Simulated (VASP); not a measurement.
Here is a VASP 6.6.1 calculation.

File INCAR:

```
SYSTEM = ZnSiP2
PREC = Accurate
ENCUT = 500
EDIFF = 1E-6
ISMEAR = -1
SIGMA = 0.05
LREAL = .False.
LASPH = .True.
NELM = 120
ALGO = Normal
ISIF = 2
LWAVE = .False.
LCHARG = .False.
GGA = PE
NBANDS = 36
GGA_COMPAT = .False.
```

KPOINTS

```
regular mesh
0
Gamma
  7 7 7
  0 0 0
```

File POSCAR:

```
ZnSiP2
1.0
   -2.7083966215      2.7083966215      5.2678360563
    2.7083966215     -2.7083966215      5.2678360563
    2.7083966215      2.7083966215     -5.2678360563
Zn P Si
2 4 2
Direct
    0.7500000000      0.2500000000      0.5000000000
    0.0000000000      0.0000000000      0.0000000000
    0.1422510156      0.6250000000      0.0172510156
    0.6077489844      0.1250000000      0.9827489844
    0.8750000000      0.8577489844      0.4827489844
    0.3750000000      0.3922510156      0.5172510156
    0.2500000000      0.7500000000      0.5000000000
    0.5000000000      0.5000000000      0.0000000000
```

Potentials or basis: VASP PAW PBE potentials, release 64 (Zn, P, Si).

Command:

```console
$ cat potpaw_PBE.64/Zn/POTCAR potpaw_PBE.64/P/POTCAR potpaw_PBE.64/Si/POTCAR > POTCAR
$ mpirun -np 1 vasp_std > vasp.out
```

Predict the band gap on the k mesh.

1.36 eV.

What does it give for the pressure?

0.1 GPa.

Estimate the largest force.

0.031 eV/Å.

Forces on the atoms (eV/Å):
```
Zn   0.000  0.000  0.000
Zn   0.000  0.000  0.000
P    0.000  0.031  0.000
P    0.000 -0.031  0.000
P   -0.031  0.000  0.000
P    0.031  0.000  0.000
Si   0.000  0.000  0.000
Si   0.000  0.000  0.000
```

Caveat: an odd mesh through Γ misses points on the zone boundary, where band edges can lie.

Timing: the PBE single point behind this (8 atoms in its input) took 2.2 min on one MPI rank of Intel Xeon 6975P-C (Granite Rapids). The host was shared, so the time is rough.
